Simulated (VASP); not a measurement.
Wanted: the native input for a VASP 6.6.1 run.

```yaml
Task: single point
Functional: PBEsol
Potentials_or_basis: VASP PAW PBE potentials, release 64 (Y_sv)
Cutoff: 520 eV
k_mesh: 16 × 16 × 8
Occupations: fermi-dirac, width 0.1 eV
Spin: no spin polarisation
Dipole_correction: no
Further_INCAR_settings: ALGO = Normal; EDIFF = 1e-06; NBANDS = 18
```

The structure of Y lies in POSCAR:

```
Y
1.0
    3.3696105939      0.0000000000      0.0000000000
   -1.6848052969      2.9181683751      0.0000000000
    0.0000000000      0.0000000000      5.3140093122
Y
2
Direct
    0.3333333333      0.6666666667      0.2500000000
    0.6666666667      0.3333333333      0.7500000000
```

These files were run (other wordings do the same):

INCAR

```
ALGO = Normal
EDIFF = 1E-6
ENCUT = 520
GGA = PS
ISIF = 2
ISMEAR = -1
LASPH = T
LCHARG = F
LREAL = F
LWAVE = F
NBANDS = 18
NELM = 60
PREC = Accurate
SIGMA = 0.1
```

KPOINTS

```
k-points
0
Gamma
  16 16 8
```

Potentials or basis: VASP PAW PBE potentials, release 64 (Y_sv).

Launch:

```sh
$ cat potpaw_PBE.64/Y_sv/POTCAR > POTCAR
$ mpirun -np 1 vasp_std > vasp.out
```

It gave:

```
Pressure               : 9.7 GPa
Band gap on the k mesh : zero (bands 11 and 12 overlap by 2.16 eV)
```

Caveat: the cell stands under pressure; the PAW data sets were made with another functional, which shifts forces and pressure a little.

Run time: 52 s on 1 thread of Intel(R) Xeon(R) 6975P-C (Granite Rapids), with other jobs on the host, peak memory 0.28 GiB.
